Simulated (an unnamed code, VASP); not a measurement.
# Two plane-wave programs on BaTiO3

The input INCAR:

```
SYSTEM = BaTiO3
PREC = Accurate
ENCUT = 600
EDIFF = 1E-6
ISMEAR = 0
SIGMA = 0.02
LREAL = .False.
LASPH = .True.
NELM = 200
ALGO = Normal
ISIF = 2
LWAVE = .False.
LCHARG = .True.
MAGMOM = 0 0 0 0 0 0 0 0 0 0 0 0 0 0 0
LORBIT = 11
LSORBIT = .True.
GGA_COMPAT = .False.
LORBMOM = .True.
LMAXMIX = 4
GGA = PE
LVHAR = .True.
NBANDS = 55
```

File KPOINTS:

```
Automatic mesh
0
Gamma
  6 6 6
  0 0 0
```

File POSCAR:

```
BaTiO3
1.0
    2.8276681575      1.6325549719      2.3177316080
   -2.8276681575      1.6325549719      2.3177316080
    0.0000000000     -3.2651099438      2.3177316080
Ba Ti O
1 1 3
Direct
    0.0000000000      0.0000000000      0.0000000000
    0.5140000000      0.5140000000      0.5140000000
    0.4916000000      0.4916000000      0.9815000000
    0.4916000000      0.9815000000      0.4916000000
    0.9815000000      0.4916000000      0.4916000000
```

Input for the unnamed code:

```yaml
crystal:
  lattice:
    - [2.8276681575, 1.6325549719, 2.317731608]
    - [-2.8276681575, 1.6325549719, 2.317731608]
    - [0.0, -3.2651099438, 2.317731608]
  atoms:
    - { symbol: Ba, position: [0.0, 0.0, 0.0] }
    - { symbol: Ti, position: [0.514, 0.514, 0.514] }
    - { symbol: O, position: [0.4916, 0.4916, 0.9815] }
    - { symbol: O, position: [0.4916, 0.9815, 0.4916] }
    - { symbol: O, position: [0.9815, 0.4916, 0.4916] }
basis:
  ecutwfc: 420
kpoints:
  mp_grid: { grid: [6, 6, 6] }
hamiltonian:
  xc: pbe
scf:
  occupations: { method: gaussian, width: 0.02 }
output:
  forces: true
  stress: true
  eigenvalues: true
  populations: true
magnetization:
  noncollinear: true
  spin_orbit: true
```

Alike in both runs: task single point; functional PBE; k mesh 6 × 6 × 6; occupations gaussian, width 0.02 eV; non-collinear spin, spin-orbit coupling.

|  | VASP | unnamed code |
| --- | --- | --- |
| version | VASP 6.6.1 | unnamed code |
| potentials or method | VASP PAW PBE potentials, release 64 (Ba_sv, Ti_sv, O) | plane waves, PAW |
| plane-wave cutoff (eV) | 600 | 420 |
| valence electrons in the cell | 40 | 40 |

VASP gave:

| Property | Result |
| --- | --- |
| pressure (GPa) | 6.6 |
| traceless stress, the component that is largest in VASP (GPa) | -0.22 |
| rms of the force components (eV/Å) | 0.102 |

What did the unnamed code give for the same quantities?

Pressure (GPa): 5.0; traceless stress, the component that is largest in VASP (GPa): -0.18; rms of the force components (eV/Å): 0.086.

Atom by atom the forces differ by 0.026 eV/Å (rms over components). With one functional, cell and mesh, what is left measures potentials, basis and numerics.

Run times:

- unnamed code: 46 s of wall time on 1 thread of an Arm Neoverse V2, started by `dft run input.yaml --threads 1 --pin off --max-ram 2560MiB --backend cpu --events-out ev --progress --plain --runs-dir out`.

Each time is that of a single run on a shared host, so it is rough. A time includes anything else that the run computed. The unnamed code was a development build. These times show the scale of the cost.
